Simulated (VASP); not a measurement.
# Ca3PbO (Pm-3m) in VASP: single point with LDA

Aim: the single point of Ca3PbO with LDA.

Program: VASP 6.6.1. These are calculated values, not measurements. Logs are shortened: lines on timing, memory, paths and dates and some standing lists are left out, and cuts for length are marked.

## (1) The cell of the first run

Symmetry: Pm-3m, No. 221, cubic system. Conventional cell: a = 4.847 Å, b = 4.847 Å, c = 4.847 Å, α = 90.00°, β = 90.00°, γ = 90.00°. Within 3.2 Å of Ca (site symmetry 4/mmm) lie 2 O at 2.42 Å. Within 4.5 Å of Pb (site symmetry m-3m) lie 12 Ca at 3.43 Å and 8 O at 4.20 Å. Within 3.2 Å of O (site symmetry m-3m) lie 6 Ca at 2.42 Å.

## (2) Single point, LDA

The input, INCAR:

```
PREC = Accurate ; ENCUT = 600
EDIFF = 1E-6 ; ISMEAR = 0
SIGMA = 0.1 ; LREAL = False
LASPH = True ; NELM = 120
ALGO = Normal ; ISIF = 2
LWAVE = False ; LCHARG = False
NBANDS = 33 ; GGA_COMPAT = False
```

The input, KPOINTS:

```
Automatic mesh
0
Gamma
  4 4 4
```

The input, POSCAR:

```
Ca3PbO
1.0
    4.8470000000      0.0000000000      0.0000000000
    0.0000000000      4.8470000000      0.0000000000
    0.0000000000      0.0000000000      4.8470000000
Ca Pb O
3 1 1
Direct
    0.0000000000      0.5000000000      0.5000000000
    0.5000000000      0.0000000000      0.5000000000
    0.5000000000      0.5000000000      0.0000000000
    0.0000000000      0.0000000000      0.0000000000
    0.5000000000      0.5000000000      0.5000000000
```

Potentials or basis: VASP PAW LDA potentials, release 64 (Ca_sv, Pb_d, O).

Launch:

```
> cat potpaw_LDA.64/Ca_sv/POTCAR potpaw_LDA.64/Pb_d/POTCAR potpaw_LDA.64/O/POTCAR > POTCAR
> mpirun -np 1 vasp_std > vasp.out
```

OUTCAR:

```text
PREC = Accurate
   ENCUT = 600
   EDIFF = 1E-6
   ISMEAR = 0
   LREAL = False
   LASPH = True
   NELM = 120
   ISIF = 2

 ion  position               nearest neighbor table
   1  0.000  0.500  0.500-   5 2.42   5 2.42   4 3.43   4 3.43   4 3.43   4 3.43
   2  0.500  0.000  0.500-   5 2.42   5 2.42   4 3.43   4 3.43   4 3.43   4 3.43
   3  0.500  0.500  0.000-   5 2.42   5 2.42   4 3.43   4 3.43   4 3.43   4 3.43
   4  0.000  0.000  0.000-   1 3.43   2 3.43   3 3.43   1 3.43   2 3.43   1 3.43   3 3.43   1 3.43
                             2 3.43   3 3.43   2 3.43   3 3.43
   5  0.500  0.500  0.500-   1 2.42   2 2.42   3 2.42   3 2.42   2 2.42   1 2.42

  LATTYP: Found a simple cubic cell.
 ALAT       =     4.8470000000

  Lattice vectors:

 A1 = (   4.8470000000,   0.0000000000,   0.0000000000)
 A2 = (   0.0000000000,   4.8470000000,   0.0000000000)
 A3 = (   0.0000000000,   0.0000000000,   4.8470000000)

Analysis of symmetry for initial positions (statically):
=====================================================================
 Subroutine PRICEL returns:
 Original cell was already a primitive cell.

 Routine SETGRP: Setting up the symmetry group for a
 simple cubic supercell.

 Subroutine GETGRP returns: Found 48 space group operations
 (whereof 48 operations were pure point group operations)
 out of a pool of 48 trial point group operations.

The static configuration has the point symmetry O_h .

Analysis of symmetry for dynamics (positions and initial velocities):
=====================================================================
 Subroutine PRICEL returns:
 Original cell was already a primitive cell.

 Routine SETGRP: Setting up the symmetry group for a
 simple cubic supercell.

 Subroutine GETGRP returns: Found 48 space group operations
 (whereof 48 operations were pure point group operations)
 out of a pool of 48 trial point group operations.

The dynamic configuration has the point symmetry O_h .

 Subroutine INISYM returns: Found 48 space group operations
 (whereof 48 operations are pure point group operations),
 and found     1 'primitive' translations

----------------------------------------------------------------------------------------

                                     Primitive cell

  volume of cell :     113.8726

  direct lattice vectors                    reciprocal lattice vectors
     4.847000000  0.000000000  0.000000000     0.206313183  0.000000000  0.000000000
     0.000000000  4.847000000  0.000000000     0.000000000  0.206313183  0.000000000
[... 79 lines left out ...]
   NSW    =      0    number of steps for IOM
   IBRION =     -1    ionic relax: 0-MD 1-quasi-New 2-CG
   NFREE  =      0    steps in history (QN), initial steepest desc. (CG)
   ISIF   =      2    stress and relaxation
   ISYM   =      2    0-nonsym 1-usesym 2-fastsym
   POTIM  = 0.5000    time-step for ionic-motion
   TEBEG  =    0.0;   TEEND  =   0.0 temperature during run
   PSTRESS=    0.0 pullay stress
   NELECT =      50.0000    total number of electrons
   NUPDOWN=      -1.0000    fix difference up-down
   EMIN   =  10.00;   EMAX   =-10.00  energy-range for DOS
   EFERMI =   0.00;   METHOD = LEGACY
   ISMEAR =     0;   SIGMA  =   0.10  broadening in eV -4-tet -1-fermi 0-gaus
   EFERMI_NEDOS =   21; number of points for ismear=-14 and -15
   IALGO  =     38    algorithm
   IMIX   =      4    mixing-type and parameters
     AMIX     =   0.40;   BMIX     =  1.00
     AMIX_MAG =   1.60;   BMIX_MAG =  1.00
  volume/ion in A,a.u.               =      22.77       153.69
  Fermi-wavevector in a.u.,A,eV,Ry     =   1.244300  2.351386 21.065667  1.548283
  Thomas-Fermi vector in A             =   2.378573
   LORBIT       =      0    0 simple, 1 ext, 2 COOP (PROOUT), +10 PAW based schemes
   GGA     = CA    functional components
   LHFCALC =     F    Hartree Fock is set to
   AEXX    =    0.0000 exact exchange contribution
   IVDW    =     0    specifies the selected vdW correction
   LEPSILON=     F    determine dielectric tensor
   LRPA    =     F    only Hartree local field effects (RPA)
 non-spin polarized calculation
 Gauss-broadening in eV      SIGMA  =   0.10
  energy-cutoff  :      600.00
  volume of cell :      113.87
 maximum number of plane-waves:      3840
 NGX is ok and might be reduce to    40

 number of electron      50.0000001 magnetization

 Free energy of the ion-electron system (eV)
  ---------------------------------------------------
  ext. energy  EPLUGINS =         0.00000000
  ---------------------------------------------------
  free energy    TOTEN  =       -25.07967522 eV

  energy without entropy =      -25.07674041  energy(sigma->0) =      -25.07820781

 E-fermi :   5.1037     XC(G=0): -10.0611

 val. band max:        4.9861059852   @ k =   0.0000   0.0000   0.0000
 cond. band min:       5.1280721880   @ k =   0.0000   0.0000   0.0000
 fundamental gap:      0.1419662028
 Fermi energy:         5.1037408507

 k-point     1 :       0.0000    0.0000    0.0000
  band No.  band energies     occupation
      1     -35.9424      2.00000
      2     -35.8544      2.00000
      3     -35.8544      2.00000
      4     -17.4578      2.00000
      5     -17.4578      2.00000
      6     -17.4578      2.00000
[... 349 lines left out ...]
     32       8.1397      0.00000
     33       8.9676      0.00000

------------------------ aborting loop because EDIFF is reached ----------------------------------------

  FORCE on cell =-STRESS in cart. coord.  units (eV):
  Direction    XX          YY          ZZ          XY          YZ          ZX
  --------------------------------------------------------------------------------------
  -------------------------------------------------------------------------------------
  Total       -2.7911067     -2.7911067     -2.7911067     -0.0000000     -0.0000000      0.0000000
  in kB      -39.2706381    -39.2706381    -39.2706381     -0.0000000     -0.0000000      0.0000000
  external PRESSURE =     -39.2706381 kB  Pullay stress =       0.0000000 kB

 VOLUME and BASIS-vectors are now :
 -----------------------------------------------------------------------------
  energy-cutoff  :      600.00
  volume of cell :      113.87
      direct lattice vectors                 reciprocal lattice vectors
     4.847000000  0.000000000  0.000000000     0.206313183  0.000000000  0.000000000
     0.000000000  4.847000000  0.000000000     0.000000000  0.206313183  0.000000000
     0.000000000  0.000000000  4.847000000     0.000000000  0.000000000  0.206313183

 POSITION                                       TOTAL-FORCE (eV/Angst)
 -----------------------------------------------------------------------------------
      0.00000      2.42350      2.42350         0.000000      0.000000      0.000000
      2.42350      0.00000      2.42350         0.000000      0.000000      0.000000
      2.42350      2.42350      0.00000         0.000000      0.000000      0.000000
      0.00000      0.00000      0.00000         0.000000      0.000000      0.000000
      2.42350      2.42350      2.42350         0.000000      0.000000      0.000000
 -----------------------------------------------------------------------------------
    total drift:                               -0.000000      0.000000     -0.000000

  FREE ENERGIE OF THE ION-ELECTRON SYSTEM (eV)
  ---------------------------------------------------
  free  energy   TOTEN  =       -25.0796752176 eV

  energy  without entropy=      -25.0767404105  energy(sigma->0) =      -25.07820781
```

OSZICAR:

```text
N       E                     dE             d eps       ncg     rms          rms(c)
DAV:   1     0.623671564579E+03    0.62367E+03   -0.26439E+04   660   0.176E+03
DAV:   2     0.312453928209E+02   -0.59243E+03   -0.57391E+03   689   0.498E+02
DAV:   3    -0.241041673583E+02   -0.55350E+02   -0.54798E+02  1075   0.145E+02
DAV:   4    -0.271565214071E+02   -0.30524E+01   -0.30283E+01  1048   0.302E+01
DAV:   5    -0.273444994613E+02   -0.18798E+00   -0.18789E+00  1055   0.616E+00    0.101E+01
DAV:   6    -0.252436164081E+02    0.21009E+01   -0.12940E+01   935   0.154E+01    0.492E+00
DAV:   7    -0.251450859030E+02    0.98531E-01   -0.13944E+00   870   0.568E+00    0.262E+00
DAV:   8    -0.250853182459E+02    0.59768E-01   -0.25817E-01   831   0.313E+00    0.635E-01
DAV:   9    -0.250792186060E+02    0.60996E-02   -0.61694E-02  1038   0.106E+00    0.195E-01
DAV:  10    -0.250796152556E+02   -0.39665E-03   -0.89542E-03   886   0.413E-01    0.577E-02
DAV:  11    -0.250798903042E+02   -0.27505E-03   -0.17498E-03   886   0.177E-01    0.108E-01
DAV:  12    -0.250796697284E+02    0.22058E-03   -0.10649E-03   806   0.117E-01    0.122E-02
DAV:  13    -0.250796754372E+02   -0.57088E-05   -0.66454E-05   959   0.383E-02    0.474E-03
DAV:  14    -0.250796752176E+02    0.21962E-06   -0.42952E-06   735   0.806E-03
   1 F= -.25079675E+02 E0= -.25078208E+02  d E =-.293481E-02
```

stdout:

```text
POSCAR found type information on POSCAR CaPbO
 POSCAR found :  3 types and       5 ions
 scaLAPACK will be used
 LDA part: xc-table for (Slater(with rela. corr.)+CA(PZ))
 , standard interpolation
 POSCAR, INCAR and KPOINTS ok, starting setup
 FFT: planning ... GRIDC
 FFT: planning ... GRID_SOFT
 FFT: planning ... GRID
 WAVECAR not read
 entering main loop
```

It took 29 s on 1 thread of Intel Xeon 8481C, shared host; peak memory 0.22 GiB.

Results:

| Quantity | Value |
| --- | --- |
| Free energy | -25.0797 eV |
| Pressure | -3.9 GPa |
| Band gap on the k mesh | zero (filled and empty bands touch) |

Levels at points of the mesh, in eV from the Fermi level:
| k point | band 21 | band 22 | band 23 | band 24 | band 25 | band 26 | band 27 | band 28 | band 29 | band 30 |
| --- | --- | --- | --- | --- | --- | --- | --- | --- | --- | --- |
| (0.00, 0.00, 0.00) | -4.29 | -4.29 | -0.12 | -0.12 | 0.02 | 0.02 | 0.02 | 0.56 | 0.56 | 0.56 |
| (0.50, 0.00, 0.00) | -4.39 | -4.39 | -3.37 | -0.98 | -0.98 | 0.92 | 0.98 | 2.01 | 2.02 | 2.63 |
| (0.50, 0.50, 0.00) | -5.43 | -4.53 | -2.39 | -2.39 | -1.08 | 1.38 | 1.82 | 1.82 | 1.91 | 1.91 |
| (0.50, 0.50, 0.50) | -5.48 | -5.48 | -1.70 | -1.70 | -1.70 | 0.86 | 0.86 | 0.86 | 2.35 | 2.35 |

Caveat: the cell stands under tension; semilocal functionals underestimate gaps, and a narrow one can read as zero; spin-orbit coupling is left out, which moves the levels of the heavy elements.

The gap in the log of VASP goes by the Fermi energy; the results here count the filled bands.